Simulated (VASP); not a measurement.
# Ti2Co (Fd-3m) in VASP: further runs

Runs on Ti2Co. Level: PBEsol. Tasks: single point, relaxation of cell and atoms.

Program: VASP 6.6.1. These are calculated values, not measurements. Logs are shortened: lines on timing, memory, paths and dates and some standing lists are left out, and cuts for length are marked.

## (1) The cell of the first run

Symmetry: Fd-3m, No. 227, cubic system. Conventional cell: a = 6.730 Å, b = 6.730 Å, c = 6.730 Å, α = 90.00°, β = 90.00°, γ = 90.00°. Within 3.1 Å of Ti (site symmetry -3m) lie 6 Ti at 2.38 Å and 6 Co at 2.79 Å. Within 3.7 Å of Co (site symmetry -43m) lie 12 Ti at 2.79 Å and 4 Co at 2.91 Å.

## (2) Single point, PBEsol, collinear spin, ferromagnetic start

INCAR reads:

```
  PREC = Accurate
  ENCUT = 520
  EDIFF = 1E-6
  ISMEAR = -5
  SIGMA = 0.1
  LREAL = F
  LASPH = T
  NELM = 150
  ALGO = Normal
  ISIF = 2
  LWAVE = F
  LCHARG = F
  ISPIN = 2
  MAGMOM = 0 0 0 0 0.59 0.59
  LORBIT = 11
  LMAXMIX = 4
  GGA = PS
  NBANDS = 46
```

KPOINTS reads:

```
regular mesh
0
Gamma
  10 10 10
```

POSCAR reads:

```
Ti2Co
1.0
    0.0000000000      3.3650000000      3.3650000000
    3.3650000000      0.0000000000      3.3650000000
    3.3650000000      3.3650000000      0.0000000000
Ti Co
4 2
Direct
    0.1250000000      0.1250000000      0.1250000000
    0.6250000000      0.1250000000      0.1250000000
    0.1250000000      0.1250000000      0.6250000000
    0.1250000000      0.6250000000      0.1250000000
    0.5000000000      0.5000000000      0.5000000000
    0.7500000000      0.7500000000      0.7500000000
```

Potentials or basis: VASP PAW PBE potentials, release 64 (Ti_sv, Co).

Started as:

```sh
$ cat potpaw_PBE.64/Ti_sv/POTCAR potpaw_PBE.64/Co/POTCAR > POTCAR
$ mpirun -np 1 vasp_std > vasp.out
```

OUTCAR:

```text
PREC = Accurate
   ENCUT = 520
   EDIFF = 1E-6
   ISMEAR = -5
   LREAL = F
   LASPH = T
   NELM = 150
   ISIF = 2
   ISPIN = 2
   LORBIT = 11
   GGA = PS

 ion  position               nearest neighbor table
   1  0.125  0.125  0.125-   2 2.38   3 2.38   4 2.38   3 2.38   4 2.38   2 2.38   6 2.79   5 2.79
                             6 2.79   5 2.79   6 2.79   5 2.79
   2  0.625  0.125  0.125-   1 2.38   3 2.38   4 2.38   1 2.38   3 2.38   4 2.38   6 2.79   5 2.79
                             5 2.79   6 2.79   5 2.79   6 2.79
   3  0.125  0.125  0.625-   1 2.38   1 2.38   2 2.38   4 2.38   4 2.38   2 2.38   6 2.79   5 2.79
                             6 2.79   5 2.79   6 2.79   5 2.79
   4  0.125  0.625  0.125-   1 2.38   3 2.38   1 2.38   2 2.38   3 2.38   2 2.38   6 2.79   5 2.79
                             6 2.79   5 2.79   6 2.79   5 2.79
   5  0.500  0.500  0.500-   1 2.79   1 2.79   1 2.79   2 2.79   3 2.79   4 2.79   4 2.79   2 2.79
                             4 2.79   3 2.79   2 2.79   3 2.79   6 2.91   6 2.91   6 2.91   6 2.91
   6  0.750  0.750  0.750-   2 2.79   3 2.79   4 2.79   1 2.79   1 2.79   1 2.79   2 2.79   2 2.79
                             3 2.79   4 2.79   3 2.79   4 2.79   5 2.91   5 2.91   5 2.91   5 2.91

  LATTYP: Found a face centered cubic cell.
 ALAT       =     6.7300000000

  Lattice vectors:

 A1 = (   0.0000000000,   3.3650000000,   3.3650000000)
 A2 = (   3.3650000000,   0.0000000000,   3.3650000000)
 A3 = (   3.3650000000,   3.3650000000,   0.0000000000)

Analysis of symmetry for initial positions (statically):
=====================================================================
 Subroutine PRICEL returns:
 Original cell was already a primitive cell.

 Routine SETGRP: Setting up the symmetry group for a
 face centered cubic supercell.

 Subroutine GETGRP returns: Found 48 space group operations
 (whereof 24 operations were pure point group operations)
 out of a pool of 48 trial point group operations.

The static configuration has the point symmetry T_d .
 The point group associated with its full space group is O_h .

Analysis of symmetry for dynamics (positions and initial velocities):
=====================================================================
 Subroutine PRICEL returns:
 Original cell was already a primitive cell.

 Routine SETGRP: Setting up the symmetry group for a
 face centered cubic supercell.

 Subroutine GETGRP returns: Found 48 space group operations
 (whereof 24 operations were pure point group operations)
 out of a pool of 48 trial point group operations.

The dynamic configuration has the point symmetry T_d .
 The point group associated with its full space group is O_h .

Analysis of structural, dynamic, and magnetic symmetry:
=====================================================================
 Subroutine PRICEL returns:
 Original cell was already a primitive cell.

 Routine SETGRP: Setting up the symmetry group for a
 face centered cubic supercell.

 Subroutine GETGRP returns: Found 48 space group operations
 (whereof 24 operations were pure point group operations)
 out of a pool of 48 trial point group operations.

The overall configuration has the point symmetry T_d .
 The point group associated with its full space group is O_h .

 Subroutine INISYM returns: Found 48 space group operations
 (whereof 24 operations are pure point group operations),
 and found     1 'primitive' translations

----------------------------------------------------------------------------------------

                                     Primitive cell

  volume of cell :      76.2053

  direct lattice vectors                    reciprocal lattice vectors
     0.000000000  3.365000000  3.365000000    -0.148588410  0.148588410  0.148588410
     3.365000000  0.000000000  3.365000000     0.148588410 -0.148588410  0.148588410
     3.365000000  3.365000000  0.000000000     0.148588410  0.148588410 -0.148588410

  length of vectors
     4.758828637  4.758828637  4.758828637     0.257362676  0.257362676  0.257362676

[... 53 lines left out ...]
  ---------------------------------------------------
  free energy    TOTEN  =       -45.83316441 eV

  energy without entropy =      -45.83316441  energy(sigma->0) =      -45.83316441

 E-fermi :  10.0122     XC(G=0): -13.0095

 val. band max:       10.0700408809   @ k =  -0.4000   0.5000   0.1000
 cond. band min:       9.9730678250   @ k =  -0.3000   0.4000   0.2000
 fundamental gap:     -0.0969730559
 Fermi energy:        10.0121656045

 spin component 1

 k-point     1 :       0.0000    0.0000    0.0000
  band No.  band energies     occupation
      1     -46.0669      1.00000
      2     -45.3481      1.00000
      3     -45.3481      1.00000
      4     -45.3481      1.00000
      5     -24.2452      1.00000
      6     -22.7830      1.00000
[... 37 lines left out ...]
     44      14.5301      0.00000
     45      14.5301      0.00000
[... 1063 lines left out ...]
      5     -23.5703      1.00000
      6     -22.8577      1.00000
[... 37 lines left out ...]
     44      13.5109      0.00000
     45      14.1941      0.00000

 [... further k-points ...]

 spin component 2

 k-point     1 :       0.0000    0.0000    0.0000
  band No.  band energies     occupation
      1     -46.0363      1.00000
      2     -45.3191      1.00000
      3     -45.3191      1.00000
      4     -45.3191      1.00000
      5     -24.1905      1.00000
      6     -22.7546      1.00000
[... 37 lines left out ...]
     44      14.5411      0.00000
     45      14.5411      0.00000
[... 1063 lines left out ...]
      5     -23.5176      1.00000
      6     -22.8214      1.00000
[... 37 lines left out ...]
     44      13.5957      0.00000
     45      14.2154      0.00000

 [... further k-points ...]

 [bands above 45 left out]

------------------------ aborting loop because EDIFF is reached ----------------------------------------

  FORCE on cell =-STRESS in cart. coord.  units (eV):
  Direction    XX          YY          ZZ          XY          YZ          ZX
  --------------------------------------------------------------------------------------
  -------------------------------------------------------------------------------------
  Total        7.5032390      7.5032390      7.5032390      0.0000000      0.0000000     -0.0000000
  in kB      157.7517401    157.7517401    157.7517401      0.0000000      0.0000000     -0.0000000
  external PRESSURE =     157.7517401 kB  Pullay stress =       0.0000000 kB

 VOLUME and BASIS-vectors are now :
 -----------------------------------------------------------------------------
  energy-cutoff  :      520.00
  volume of cell :       76.21
      direct lattice vectors                 reciprocal lattice vectors
     0.000000000  3.365000000  3.365000000    -0.148588410  0.148588410  0.148588410
     3.365000000  0.000000000  3.365000000     0.148588410 -0.148588410  0.148588410
     3.365000000  3.365000000  0.000000000     0.148588410  0.148588410 -0.148588410

 POSITION                                       TOTAL-FORCE (eV/Angst)
 -----------------------------------------------------------------------------------
      0.84125      0.84125      0.84125         0.000000      0.000000      0.000000
      0.84125      2.52375      2.52375         0.000000      0.000000      0.000000
      2.52375      2.52375      0.84125         0.000000      0.000000      0.000000
      2.52375      0.84125      2.52375         0.000000      0.000000      0.000000
      3.36500      3.36500      3.36500        -0.000000     -0.000000     -0.000000
      5.04750      5.04750      5.04750         0.000000      0.000000      0.000000
 -----------------------------------------------------------------------------------
    total drift:                                0.000000      0.000000      0.000000

  FREE ENERGIE OF THE ION-ELECTRON SYSTEM (eV)
  ---------------------------------------------------
  free  energy   TOTEN  =       -45.8331644061 eV

  energy  without entropy=      -45.8331644061  energy(sigma->0) =      -45.83316441

 total charge

# of ion       s       p       d       tot
------------------------------------------
    1        2.306   6.154   2.330  10.790
    2        2.306   6.154   2.330  10.790
    3        2.306   6.154   2.330  10.790
    4        2.306   6.154   2.330  10.790
    5        0.454   0.460   7.207   8.121
    6        0.454   0.460   7.207   8.121
--------------------------------------------------
tot         10.132  25.536  23.734  59.402

 magnetization (x)

# of ion       s       p       d       tot
------------------------------------------
    1       -0.000  -0.005   0.037   0.031
    2       -0.000  -0.005   0.037   0.031
    3       -0.000  -0.005   0.037   0.031
    4       -0.000  -0.005   0.037   0.031
    5        0.003  -0.005   0.507   0.506
    6        0.003  -0.005   0.507   0.506
--------------------------------------------------
tot          0.006  -0.029   1.161   1.138
```

Run time: 9.7 min. Hardware: 1 thread of Intel Xeon 8259CL, shared host; peak memory 0.4 GiB.

What came out:

```yaml
Free_energy: -45.8332 eV
Pressure: 15.8 GPa
Net_moment: 1.07 μB per cell
Site_moments: Ti +0.03; Co +0.51 μB
Valence_electrons_inside_the_program's_atomic_spheres: Ti 10.79; Co 8.12
```

Levels at points of the mesh, in eV from the Fermi level:
Spin up:
```tsv
k point	band 31	band 32	band 33	band 34	band 35	band 36	band 37	band 38
(0.00, 0.00, 0.00)	-1.17	-0.09	-0.09	-0.09	-0.06	-0.06	4.02	4.02
(0.50, 0.00, 0.00)	-0.56	-0.56	-0.12	-0.12	0.98	0.98	1.14	1.64
(0.50, 0.50, 0.00)	-0.56	-0.56	0.33	0.33	0.57	0.57	1.58	1.58
```
Spin down:
```tsv
k point	band 30	band 31	band 32	band 33	band 34	band 35
(0.00, 0.00, 0.00)	-0.81	-0.81	0.19	0.19	0.23	0.23
(0.50, 0.00, 0.00)	-0.42	-0.42	-0.14	-0.10	-0.10	1.18
(0.50, 0.50, 0.00)	-0.56	-0.13	-0.13	0.45	0.45	0.89
```

Caveat: the cell stands under pressure; the PAW data sets were made with another functional, which shifts forces and pressure a little; tetrahedron occupations give inexact forces and stress in metals.

## (3) Single point, PBEsol, collinear spin, ferromagnetic start

INCAR reads:

```
PREC     = Accurate       # precision mode
ENCUT    = 520            # plane-wave cutoff, eV
EDIFF    = 1E-6           # SCF threshold, eV
ISMEAR   = 0              # smearing method
SIGMA    = 0.1            # smearing width, eV
LREAL    = False          # projectors in reciprocal space
LASPH    = True           # aspherical terms in the spheres
NELM     = 150            # most SCF steps
ALGO     = Normal         # electronic algorithm
ISIF     = 2              # what is computed and relaxed
LWAVE    = False          # write WAVECAR
LCHARG   = False          # write CHGCAR
ISPIN    = 2              # spin polarisation
MAGMOM   = 0.91 0.91 0.91 0.91 1.92 1.92 # initial moments
LORBIT   = 11             # projections on sites
NUPDOWN  = 8.0            # fixed moment
LMAXMIX  = 4              # l up to which the mixer works
GGA      = PS             # functional
NBANDS   = 46             # bands
```

KPOINTS is that of step 2.

POSCAR is that of step 2.

Potentials or basis: VASP PAW PBE potentials, release 64 (Ti_sv, Co).

Started as:

```sh
$ cat potpaw_PBE.64/Ti_sv/POTCAR potpaw_PBE.64/Co/POTCAR > POTCAR
$ mpirun -np 1 vasp_std > vasp.out
```

Run time: 14 min. Hardware: 1 thread of Intel Xeon 8259CL, shared host; peak memory 0.4 GiB.

It converged, with:

```yaml
Free_energy: -43.9714 eV
Pressure: 27.0 GPa
Net_moment: 8.00 μB per cell
Site_moments: Ti +1.01; Co +1.70 μB
Valence_electrons_inside_the_program's_atomic_spheres: Ti 10.83; Co 8.09
```

Caveat: the cell stands under pressure; the PAW data sets were made with another functional, which shifts forces and pressure a little; the total moment is fixed, so each spin has its own Fermi level and the state may be an excited one.

## (4) Single point, PBEsol, collinear spin, ferromagnetic start

This run uses another cell than the first one, of 14.16 Å³/atom.

INCAR reads:

```
SYSTEM = Ti2Co
PREC     = Accurate       ! precision mode
ENCUT    = 520            ! plane-wave cutoff, eV
EDIFF    = 1E-7           ! SCF threshold, eV
ISMEAR   = 0              ! smearing method
SIGMA    = 0.1            ! smearing width, eV
LREAL    = .False.        ! projectors in reciprocal space
LASPH    = .True.         ! aspherical terms in the spheres
NELM     = 150            ! most SCF steps
ALGO     = Normal         ! electronic algorithm
ISIF     = 2              ! what is computed and relaxed
LWAVE    = .False.        ! write WAVECAR
LCHARG   = .False.        ! write CHGCAR
ISPIN    = 2              ! spin polarisation
MAGMOM   = 0 0 0 0 0.59 0.59 ! initial moments
LORBIT   = 11             ! projections on sites
LMAXMIX  = 4              ! l up to which the mixer works
GGA      = PS             ! functional
NBANDS   = 46             ! bands
```

KPOINTS reads:

```
regular mesh
0
Gamma
  10 10 10
  0 0 0
```

Edit POSCAR of step 3 so:

```diff
@@ -2,5 +2,5 @@
 1.0
-    0.0000000000      3.3650000000      3.3650000000
-    3.3650000000      0.0000000000      3.3650000000
-    3.3650000000      3.3650000000      0.0000000000
+    0.0000000000      3.4893618311      3.4893618311
+    3.4893618311      0.0000000000      3.4893618311
+    3.4893618311      3.4893618311      0.0000000000
 Ti Co
```

Started as:

```sh
$ cat potpaw_PBE.64/Ti_sv/POTCAR potpaw_PBE.64/Co/POTCAR > POTCAR
$ mpirun -np 1 vasp_std > vasp.out
```

It took 12 min on 1 thread of Intel Xeon Platinum 8259CL at 2.50GHz (Skylake/Cascade Lake), shared host; peak memory 0.46 GiB.

Results (log left out):

* Free energy: -46.2491 eV
* Pressure: -0.1 GPa
* Net moment: 1.83 μB per cell
* Site moments: Ti +0.01; Co +0.97 μB
* Valence electrons inside the program's atomic spheres: Ti 10.61; Co 7.97

Levels at points of the mesh, in eV from the Fermi level:
Spin up:
| k point | band 31 | band 32 | band 33 | band 34 | band 35 | band 36 | band 37 | band 38 |
| --- | --- | --- | --- | --- | --- | --- | --- | --- |
| (0.00, 0.00, 0.00) | -1.28 | -0.32 | -0.32 | -0.32 | -0.15 | -0.15 | 3.58 | 3.58 |
| (0.50, 0.00, 0.00) | -0.55 | -0.55 | -0.15 | -0.15 | 0.67 | 0.67 | 0.76 | 1.29 |
| (0.50, 0.50, 0.00) | -0.74 | -0.74 | 0.16 | 0.16 | 0.28 | 0.28 | 1.39 | 1.39 |
Spin down:
| k point | band 28 | band 29 | band 30 | band 31 | band 32 | band 33 | band 34 | band 35 | band 36 | band 37 |
| --- | --- | --- | --- | --- | --- | --- | --- | --- | --- | --- |
| (0.00, 0.00, 0.00) | -0.77 | -0.69 | -0.69 | -0.69 | 0.22 | 0.22 | 0.25 | 0.25 | 0.25 | 3.52 |
| (0.50, 0.00, 0.00) | -0.48 | -0.38 | -0.33 | -0.33 | -0.12 | -0.12 | -0.07 | 0.83 | 1.13 | 1.13 |
| (0.50, 0.50, 0.00) | -0.97 | -0.78 | -0.78 | -0.03 | -0.03 | 0.31 | 0.31 | 0.83 | 0.83 | 1.44 |

Caveat: the PAW data sets were made with another functional, which shifts forces and pressure a little.

## (5) Relaxation of cell and atoms, PBEsol

INCAR reads:

```
SYSTEM = Ti2Co
ALGO     = Fast           ! electronic algorithm
EDIFF    = 1E-6           ! SCF threshold, eV
EDIFFG   = -0.01          ! ionic threshold
ENCUT    = 600            ! plane-wave cutoff, eV
GGA      = PS             ! functional
IBRION   = 2              ! ionic algorithm
ISIF     = 3              ! what is computed and relaxed
ISMEAR   = 0              ! smearing method
LASPH    = .True.         ! aspherical terms in the spheres
LCHARG   = .False.        ! write CHGCAR
LREAL    = .False.        ! projectors in reciprocal space
LWAVE    = .False.        ! write WAVECAR
NELM     = 60             ! most SCF steps
NSW      = 80             ! ionic steps
PREC     = Accurate       ! precision mode
SIGMA    = 0.1            ! smearing width, eV
```

KPOINTS reads:

```
k-points
0
Gamma
  10 10 10
  0 0 0
```

Edit POSCAR of step 4 so:

```diff
@@ -2,5 +2,5 @@
 1.0
-    0.0000000000      3.4893618311      3.4893618311
-    3.4893618311      0.0000000000      3.4893618311
-    3.4893618311      3.4893618311      0.0000000000
+    0.0000000000      3.3650000000      3.3650000000
+    3.3650000000      0.0000000000      3.3650000000
+    3.3650000000      3.3650000000      0.0000000000
 Ti Co
```

Started as:

```sh
$ cat potpaw_PBE.64/Ti_sv/POTCAR potpaw_PBE.64/Co/POTCAR > POTCAR
$ mpirun -np 1 vasp_std > vasp.out
```

It took 31 min on 1 thread of Intel Xeon 6975P-C (Granite Rapids), shared host; peak memory 0.36 GiB.

It converged, with:

* Free energy: -46.1942 eV
* Relaxed volume: 14.01 Å³/atom
* Relaxed cell: a = 4.917 Å, b = 4.917 Å, c = 4.917 Å, α = 60.00°, β = 60.00°, γ = 60.00°
* Space group after relaxing (to 0.1 Å): Fd-3m (No. 227)
* Energy gained by relaxing: 109.6 meV/atom
* Ionic steps: 5
* Pressure after relaxing: 0.0 GPa
* Band gap on the k mesh: zero (bands 33 and 34 overlap by 0.47 eV)

The path:
| step | energy change (eV) | largest force (eV/Å) | pressure (GPa) | volume (Å³) |
| --- | --- | --- | --- | --- |
| 1 | 0.0000 | 0.0000 | 14.35 | 76.21 |
| 2 | -0.5220 | 0.0000 | -7.09 | 89.45 |
| 3 | -0.6291 | 0.0000 | -3.54 | 86.58 |
| 4 | -0.6572 | 0.0000 | -0.21 | 84.23 |
| 5 | -0.6573 | 0.0000 | -0.01 | 84.06 |

Final structure:
```
Ti Co
1.0
     0.00000    3.47692    3.47692
     3.47692    0.00000    3.47692
     3.47692    3.47692    0.00000
Ti Co
4 2
Direct
  0.12500 0.12500 0.12500
  0.62500 0.12500 0.12500
  0.12500 0.12500 0.62500
  0.12500 0.62500 0.12500
  0.50000 0.50000 0.50000
  0.75000 0.75000 0.75000
```

Levels at points of the mesh, in eV from the Fermi level:
```tsv
k point	band 29	band 30	band 31	band 32	band 33	band 34	band 35	band 36	band 37	band 38
(0.00, 0.00, 0.00)	-0.91	-0.86	-0.86	0.08	0.08	0.08	0.11	0.11	3.63	3.63
(0.50, 0.00, 0.00)	-0.51	-0.38	-0.38	-0.34	-0.07	-0.07	0.84	1.00	1.00	1.54
(0.50, 0.50, 0.00)	-0.65	-0.65	-0.27	-0.27	0.29	0.29	0.66	0.66	1.47	1.47
```

Caveat: the PAW data sets were made with another functional, which shifts forces and pressure a little; the run has no spin polarisation. Zero-point motion and thermal expansion aren't in these numbers.

## (6) Overview

| task | spin | fixed moment (μB) | cell | cutoff (eV) | smearing | gap on the mesh (eV) | pressure (GPa) | moment (μB) |
| --- | --- | --- | --- | --- | --- | --- | --- | --- |
| single point | collinear, ferromagnetic start | - | a = 4.759 Å, angles 60.0°, 6 atoms | 520 | tetrahedron | none | 15.8 | 1.07 |
| single point | collinear, ferromagnetic start | 8.0 | a = 4.759 Å, angles 60.0°, 6 atoms | 520 | gaussian 0.1 eV | - | 27.0 | 8.00 |
| single point | collinear, ferromagnetic start | - | a = 4.935 Å, angles 60.0°, 6 atoms | 520 | gaussian 0.1 eV | none | -0.1 | 1.83 |
| relaxation of cell and atoms | off | - | relaxed from a = 4.759 Å, angles 60.0°, 6 atoms | 600 | gaussian 0.1 eV | none | 0.0 | - |

Alike in all rows: level PBEsol; potentials or basis VASP PAW PBE potentials, release 64 (Ti_sv, Co); k mesh 10 × 10 × 10.

Caveats: the PAW data sets were made with another functional, which shifts forces and pressure a little; the cell stands under pressure (at least some runs); tetrahedron occupations give inexact forces and stress in metals (at least some runs); the total moment is fixed, so each spin has its own Fermi level and the state may be an excited one (at least some runs).

Total energies depend on the potentials used, so only differences within one code and one set of settings carry meaning.
